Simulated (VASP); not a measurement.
# ZrH (P4_2/mmc) in VASP: notebook, part 2 of 2

VASP 6.6.1. Earlier steps stand in the parts before.

### Step 3. Single point, r2SCAN (strain -0.040 along x and y, -0.040 along z)

Input file POSCAR:

```
ZrH
1.0
    3.1130800306      0.0000000000      0.0000000000
    0.0000000000      3.1130800306      0.0000000000
    0.0000000000      0.0000000000      4.7500800000
Zr H
2 2
Direct
    0.0000000000      0.5000000000      0.0000000000
    0.5000000000      0.0000000000      0.5000000000
    0.0000000000      0.0000000000      0.7500000000
    0.0000000000      0.0000000000      0.2500000000
```

Input file INCAR.step1:

```
PREC     = Accurate       # precision mode
ENCUT    = 550            # plane-wave cutoff, eV
ISMEAR   = 0              # smearing method
SIGMA    = 0.15           # smearing width, eV
LREAL    = F              # projectors in reciprocal space
LASPH    = T              # aspherical terms in the spheres
NELM     = 120            # most SCF steps
NBANDS   = 21             # bands
GGA      = PE             # functional
ALGO     = Normal         # electronic algorithm
EDIFF    = 1E-5           # SCF threshold, eV
LWAVE    = T              # write WAVECAR
LCHARG   = F              # write CHGCAR
GGA_COMPAT= F
```

Input file INCAR.step2:

```
PREC     = Accurate       # precision mode
ENCUT    = 550            # plane-wave cutoff, eV
EDIFF    = 1E-6           # SCF threshold, eV
ISMEAR   = 0              # smearing method
SIGMA    = 0.15           # smearing width, eV
LREAL    = F              # projectors in reciprocal space
LASPH    = T              # aspherical terms in the spheres
NELM     = 120            # most SCF steps
ALGO     = Normal         # electronic algorithm
ISIF     = 2              # what is computed and relaxed
LWAVE    = F              # write WAVECAR
LCHARG   = F              # write CHGCAR
METAGGA  = R2SCAN         # meta-GGA
LMIXTAU  = T            
NBANDS   = 21             # bands
ISTART   = 1            
GGA_COMPAT= F
```

Input file KPOINTS:

```
regular mesh
0
Gamma
  14 14 10
```

Potentials or basis: VASP PAW PBE potentials, release 64 (Zr_sv, H).

Launch:

```
$ cat potpaw_PBE.64/Zr_sv/POTCAR potpaw_PBE.64/H/POTCAR > POTCAR
$ cp INCAR.step1 INCAR
$ mpirun -np 1 vasp_std > vasp.out
$ cp INCAR.step2 INCAR
$ mpirun -np 1 vasp_std > vasp.out
```

OUTCAR:

```text
PREC = Accurate
   ENCUT = 550
   EDIFF = 1E-6
   ISMEAR = 0
   LREAL = F
   LASPH = T
   NELM = 120
   ISIF = 2
   METAGGA = R2SCAN
   ISTART = 1

 ion  position               nearest neighbor table
   1  0.000  0.500  0.000-   3 1.96   4 1.96   3 1.96   4 1.96   2 3.24   2 3.24   2 3.24   2 3.24
                             2 3.24   2 3.24   2 3.24   2 3.24
   2  0.500  0.000  0.500-   3 1.96   4 1.96   3 1.96   4 1.96   1 3.24   1 3.24   1 3.24   1 3.24
                             1 3.24   1 3.24   1 3.24   1 3.24
   3  0.000  0.000  0.750-   1 1.96   2 1.96   1 1.96   2 1.96
   4  0.000  0.000  0.250-   1 1.96   2 1.96   1 1.96   2 1.96

  LATTYP: Found a simple tetragonal cell.
 ALAT       =     3.1130800306
 C/A-ratio  =     1.5258457712

  Lattice vectors:

 A1 = (   3.1130800306,   0.0000000000,   0.0000000000)
 A2 = (   0.0000000000,   3.1130800306,   0.0000000000)
 A3 = (   0.0000000000,   0.0000000000,   4.7500800000)

Analysis of symmetry for initial positions (statically):
=====================================================================
 Subroutine PRICEL returns:
 Original cell was already a primitive cell.

 Routine SETGRP: Setting up the symmetry group for a
 simple tetragonal supercell.

 Subroutine GETGRP returns: Found 16 space group operations
 (whereof  8 operations were pure point group operations)
 out of a pool of 16 trial point group operations.

The static configuration has the point symmetry D_2h.
 The point group associated with its full space group is D_4h.

Analysis of symmetry for dynamics (positions and initial velocities):
=====================================================================
 Subroutine PRICEL returns:
 Original cell was already a primitive cell.

 Routine SETGRP: Setting up the symmetry group for a
 simple tetragonal supercell.

 Subroutine GETGRP returns: Found 16 space group operations
 (whereof  8 operations were pure point group operations)
 out of a pool of 16 trial point group operations.

The dynamic configuration has the point symmetry D_2h.
 The point group associated with its full space group is D_4h.

 Subroutine INISYM returns: Found 16 space group operations
 (whereof  8 operations are pure point group operations),
 and found     1 'primitive' translations

----------------------------------------------------------------------------------------

                                     Primitive cell

  volume of cell :      46.0343

  direct lattice vectors                    reciprocal lattice vectors
     3.113080031  0.000000000  0.000000000     0.321225279  0.000000000  0.000000000
     0.000000000  3.113080031  0.000000000     0.000000000  0.321225279  0.000000000
     0.000000000  0.000000000  4.750080000     0.000000000  0.000000000  0.210522770

  length of vectors
     3.113080031  3.113080031  4.750080000     0.321225279  0.321225279  0.210522770

  position of ions in fractional coordinates (direct lattice)
     0.000000000  0.500000000  0.000000000
     0.500000000  0.000000000  0.500000000
     0.000000000  0.000000000  0.750000000
     0.000000000  0.000000000  0.250000000

  ion indices of the primitive-cell ions
   primitive index   ion index
                 1           1
                 2           2
                 3           3
                 4           4

----------------------------------------------------------------------------------------

 KPOINTS: regular mesh

Automatic generation of k-mesh.
 Grid dimensions read from file:
 generate k-points for:   14   14   10

 Generating k-lattice:

  Cartesian coordinates                     Fractional coordinates (reciprocal lattice)
     0.022944663  0.000000000  0.000000000     0.071428571  0.000000000  0.000000000
     0.000000000  0.022944663  0.000000000     0.000000000  0.071428571  0.000000000
     0.000000000  0.000000000  0.021052277     0.000000000  0.000000000  0.100000000

  Length of vectors
     0.022944663  0.022944663  0.021052277

  Shift w.r.t. Gamma in fractional coordinates (k-lattice)
     0.000000000  0.000000000  0.000000000

 Subroutine IBZKPT returns following result:
 ===========================================

 Found    216 irreducible k-points:

 Following reciprocal coordinates:
            Coordinates               Weight
  0.000000  0.000000  0.000000      1.000000
  0.071429  0.000000  0.000000      4.000000
  0.142857  0.000000  0.000000      4.000000
  0.214286  0.000000  0.000000      4.000000
  0.285714  0.000000  0.000000      4.000000
  0.357143  0.000000  0.000000      4.000000
[... 16 lines left out ...]
  0.285714  0.214286  0.000000      8.000000
  0.357143  0.214286  0.000000      8.000000
 [... further k-points ...]
   k-points           NKPTS =    216   k-points in BZ     NKDIM =    216   number of bands    NBANDS=     21
   number of dos      NEDOS =    301   number of ions     NIONS =      4
   total plane-waves  NPLWV =  20736
   dimension x,y,z NGX =    24 NGY =   24 NGZ =   36
   dimension x,y,z NGXF=    48 NGYF=   48 NGZF=   72
   ions per type =               2   2
   NGX,Y,Z   is equivalent  to a cutoff of  12.82, 12.82, 12.60 a.u.
   NGXF,Y,Z  is equivalent  to a cutoff of  25.63, 25.63, 25.20 a.u.
 SYSTEM =  unknown system
   PREC   = accura    normal or accurate (medium, high low for compatibility)
   ISTART =      1    job   : 0-new  1-cont  2-samecut
   ICHARG =      0    charge: 1-file 2-atom 10-const
   ISPIN  =      1    spin polarized calculation?
   LNONCOLLINEAR =      F non collinear calculations
   LSORBIT =      F    spin-orbit coupling
   LASPH  =      T    aspherical Exc in radial PAW
   ENCUT  =  550.0 eV  40.42 Ry    6.36 a.u.   5.95  5.95  9.08*2*pi/ulx,y,z
   NELM   =    120;   NELMIN=  2; NELMDL=  0     # of ELM steps
   EDIFF  = 0.1E-05   stopping-criterion for ELM
   LREAL  =      F    real-space projection
   EDIFFG = 0.1E-04   stopping-criterion for IOM
   NSW    =      0    number of steps for IOM
   IBRION =     -1    ionic relax: 0-MD 1-quasi-New 2-CG
   NFREE  =      0    steps in history (QN), initial steepest desc. (CG)
   ISIF   =      2    stress and relaxation
   ISYM   =      2    0-nonsym 1-usesym 2-fastsym
   POTIM  = 0.5000    time-step for ionic-motion
   TEBEG  =    0.0;   TEEND  =   0.0 temperature during run
   PSTRESS=    0.0 pullay stress
   NELECT =      26.0000    total number of electrons
   NUPDOWN=      -1.0000    fix difference up-down
   EMIN   =  10.00;   EMAX   =-10.00  energy-range for DOS
   EFERMI =   0.00;   METHOD = LEGACY
   ISMEAR =     0;   SIGMA  =   0.15  broadening in eV -4-tet -1-fermi 0-gaus
   EFERMI_NEDOS =   21; number of points for ismear=-14 and -15
   IALGO  =     38    algorithm
   IMIX   =      4    mixing-type and parameters
     AMIX     =   0.40;   BMIX     =  1.00
     AMIX_MAG =   1.60;   BMIX_MAG =  1.00
  volume/ion in A,a.u.               =      11.51        77.66
  Fermi-wavevector in a.u.,A,eV,Ry     =   1.353232  2.557237 24.915473  1.831236
  Thomas-Fermi vector in A             =   2.480504
   LORBIT       =      0    0 simple, 1 ext, 2 COOP (PROOUT), +10 PAW based schemes
   METAGGA = R2SCAN    functional components
   LHFCALC =     F    Hartree Fock is set to
   AEXX    =    0.0000 exact exchange contribution
   IVDW    =     0    specifies the selected vdW correction
   LEPSILON=     F    determine dielectric tensor
   LRPA    =     F    only Hartree local field effects (RPA)
 non-spin polarized calculation
 Gauss-broadening in eV      SIGMA  =   0.15
  energy-cutoff  :      550.00
  volume of cell :       46.03
 maximum number of plane-waves:      1378
 NGX is ok and might be reduce to    24

 number of electron      26.0000001 magnetization

 Free energy of the ion-electron system (eV)
  ---------------------------------------------------
  ext. energy  EPLUGINS =         0.00000000
  ---------------------------------------------------
  free energy    TOTEN  =       -54.03589524 eV

  energy without entropy =      -54.01783119  energy(sigma->0) =      -54.02686321

 E-fermi :   9.6547     XC(G=0): -12.4650

 val. band max:        9.6513565191   @ k =   0.0000   0.0000   0.5000
 cond. band min:       9.6581417184   @ k =   0.0714   0.0714   0.2000
 fundamental gap:      0.0067851992
 Fermi energy:         9.6547388127

 k-point     1 :       0.0000    0.0000    0.0000
  band No.  band energies     occupation
      1     -40.7582      2.00000
      2     -40.5617      2.00000
      3     -18.6735      2.00000
      4     -17.8742      2.00000
      5     -17.8742      2.00000
      6     -17.5686      2.00000
[... 550 lines left out ...]
      5     -18.1899      2.00000
      6     -17.9831      2.00000
[... 13 lines left out ...]
     20      17.2655      0.00000
     21      18.1409      0.00000

 [... further k-points ...]
[... 5 lines left out ...]
  --------------------------------------------------------------------------------------
  -------------------------------------------------------------------------------------
  Total        5.4182727      5.4182727      6.2069733      0.0000000      0.0000000      0.0000000
  in kB      188.5775331    188.5775331    216.0274626      0.0000000      0.0000000      0.0000000
  external PRESSURE =     197.7275096 kB  Pullay stress =       0.0000000 kB

 VOLUME and BASIS-vectors are now :
 -----------------------------------------------------------------------------
  energy-cutoff  :      550.00
  volume of cell :       46.03
      direct lattice vectors                 reciprocal lattice vectors
     3.113080031  0.000000000  0.000000000     0.321225279  0.000000000  0.000000000
     0.000000000  3.113080031  0.000000000     0.000000000  0.321225279  0.000000000
     0.000000000  0.000000000  4.750080000     0.000000000  0.000000000  0.210522770

 POSITION                                       TOTAL-FORCE (eV/Angst)
 -----------------------------------------------------------------------------------
      0.00000      1.55654      0.00000         0.000000      0.000000      0.000000
      1.55654      0.00000      2.37504         0.000000      0.000000      0.000000
      0.00000      0.00000      3.56256         0.000000      0.000000     -0.000000
      0.00000      0.00000      1.18752         0.000000      0.000000     -0.000000
 -----------------------------------------------------------------------------------
    total drift:                                0.000000      0.000000     -0.000000

  FREE ENERGIE OF THE ION-ELECTRON SYSTEM (eV)
  ---------------------------------------------------
  free  energy   TOTEN  =       -54.0358952403 eV

  energy  without entropy=      -54.0178311869  energy(sigma->0) =      -54.02686321
```

It took 16 min on 1 thread of Oxide Virtual Turin-like, shared host; peak memory 0.28 GiB.

Results:

| Item | Value |
| --- | --- |
| Free energy | -54.0359 eV |
| Pressure | 19.8 GPa |
| Band gap on the k mesh | zero (bands 13 and 14 overlap by 1.28 eV) |

Stress tensor (GPa, compression positive):
```
18.86  0.00  0.00
 0.00 18.86  0.00
 0.00  0.00 21.60
```

Levels at points of the mesh, in eV from the Fermi level:
| k point | band 9 | band 10 | band 11 | band 12 | band 13 | band 14 | band 15 | band 16 | band 17 | band 18 |
| --- | --- | --- | --- | --- | --- | --- | --- | --- | --- | --- |
| (0.00, 0.00, 0.00) | -9.53 | -3.79 | -3.59 | -3.51 | 0.09 | 0.85 | 0.85 | 2.85 | 4.13 | 5.56 |
| (0.50, 0.00, 0.00) | -7.06 | -6.23 | -2.09 | -0.97 | -0.70 | -0.35 | 2.05 | 2.30 | 2.82 | 3.51 |
| (0.50, 0.50, 0.00) | -7.84 | -4.11 | -3.57 | -3.57 | -2.45 | 3.49 | 4.93 | 5.32 | 5.32 | 5.52 |
| (0.00, 0.00, 0.50) | -7.42 | -7.42 | -2.14 | -2.14 | 0.00 | 0.00 | 2.25 | 2.25 | 2.80 | 2.80 |
| (0.50, 0.00, 0.50) | -8.40 | -4.30 | -3.26 | -0.14 | 0.32 | 0.74 | 0.76 | 1.27 | 4.98 | 5.25 |
| (0.50, 0.50, 0.50) | -6.19 | -6.19 | -2.45 | -2.45 | -0.48 | -0.48 | 1.97 | 1.97 | 6.18 | 6.18 |

Caveat: the cell differs from its parent crystal (strain -0.040 along x and y, -0.040 along z); the cell stands under pressure; the PAW data sets were made with another functional, which shifts forces and pressure a little.

### Step 4. Single point, r2SCAN (strain +0.040 along x and y, -0.080 along z)

Input file POSCAR:

```
ZrH
1.0
    3.3725033664      0.0000000000      0.0000000000
    0.0000000000      3.3725033664      0.0000000000
    0.0000000000      0.0000000000      4.5521600000
Zr H
2 2
Direct
    0.0000000000      0.5000000000      0.0000000000
    0.5000000000      0.0000000000      0.5000000000
    0.0000000000      0.0000000000      0.7500000000
    0.0000000000      0.0000000000      0.2500000000
```

Input file INCAR.step1:

```
ALGO = Normal
EDIFF = 1E-5
ENCUT = 550
GGA = PE
GGA_COMPAT = F
ISMEAR = 0
LASPH = T
LCHARG = F
LREAL = F
LWAVE = T
NBANDS = 21
NELM = 120
PREC = Accurate
SIGMA = 0.15
```

Input file INCAR.step2:

```
ALGO = Normal
EDIFF = 1E-6
ENCUT = 550
GGA_COMPAT = F
ISIF = 2
ISMEAR = 0
ISTART = 1
LASPH = T
LCHARG = F
LMIXTAU = T
LREAL = F
LWAVE = F
METAGGA = R2SCAN
NBANDS = 21
NELM = 120
PREC = Accurate
SIGMA = 0.15
```

Input file KPOINTS:

```
k-points
0
Gamma
  14 14 10
```

Launch:

```
$ cat potpaw_PBE.64/Zr_sv/POTCAR potpaw_PBE.64/H/POTCAR > POTCAR
$ cp INCAR.step1 INCAR
$ mpirun -np 1 vasp_std > vasp.out
$ cp INCAR.step2 INCAR
$ mpirun -np 1 vasp_std > vasp.out
```

Run time: 23 min. Hardware: 1 thread of Oxide Virtual Turin-like, shared host; peak memory 0.31 GiB.

The run converged. Its results:

```yaml
Free_energy: -54.2951 eV
Pressure: 2.1 GPa
Band_gap_on_the_k_mesh: zero (bands 13 and 14 overlap by 1.69 eV)
```

Stress tensor (GPa, compression positive):
```
0.54 0.00 0.00
0.00 0.54 0.00
0.00 0.00 5.15
```

Levels at points of the mesh, in eV from the Fermi level:
```tsv
k point	band 9	band 10	band 11	band 12	band 13	band 14	band 15	band 16	band 17	band 18
(0.00, 0.00, 0.00)	-9.39	-3.50	-3.48	-3.21	0.30	0.30	0.76	2.70	3.33	4.60
(0.50, 0.00, 0.00)	-7.38	-5.59	-2.42	-0.81	-0.44	-0.28	1.44	1.71	2.00	2.67
(0.50, 0.50, 0.00)	-7.05	-5.03	-3.22	-3.22	-2.05	2.16	4.47	4.47	4.77	4.77
(0.00, 0.00, 0.50)	-7.31	-7.31	-1.86	-1.86	0.79	0.79	1.41	1.41	2.01	2.01
(0.50, 0.00, 0.50)	-8.05	-4.74	-2.99	-0.09	0.28	0.43	0.50	0.93	4.28	4.47
(0.50, 0.50, 0.50)	-6.11	-6.11	-1.93	-1.93	-0.60	-0.60	2.13	2.13	4.60	4.60
```

Caveat: the cell differs from its parent crystal (strain +0.040 along x and y, -0.080 along z); the PAW data sets were made with another functional, which shifts forces and pressure a little.

### Step 5. Summary

```tsv
cell	gap on the mesh (eV)	pressure (GPa)
a = 2.983, b = 2.983, c = 4.948 Å, 4 atoms	none	27.1
a = 3.113, b = 3.113, c = 4.750 Å, 4 atoms	none	19.8
a = 3.373, b = 3.373, c = 4.552 Å, 4 atoms	none	2.1
```

Alike in all rows: task single point; level r2SCAN; potentials or basis VASP PAW PBE potentials, release 64 (Zr_sv, H); no spin polarisation; k mesh 14 × 14 × 10; cutoff (eV) 550; smearing gaussian 0.15 eV.

Caveats: the PAW data sets were made with another functional, which shifts forces and pressure a little; the cell stands under pressure (at least some runs).

Total energies depend on the potentials used, so only differences within one code and one set of settings carry meaning.
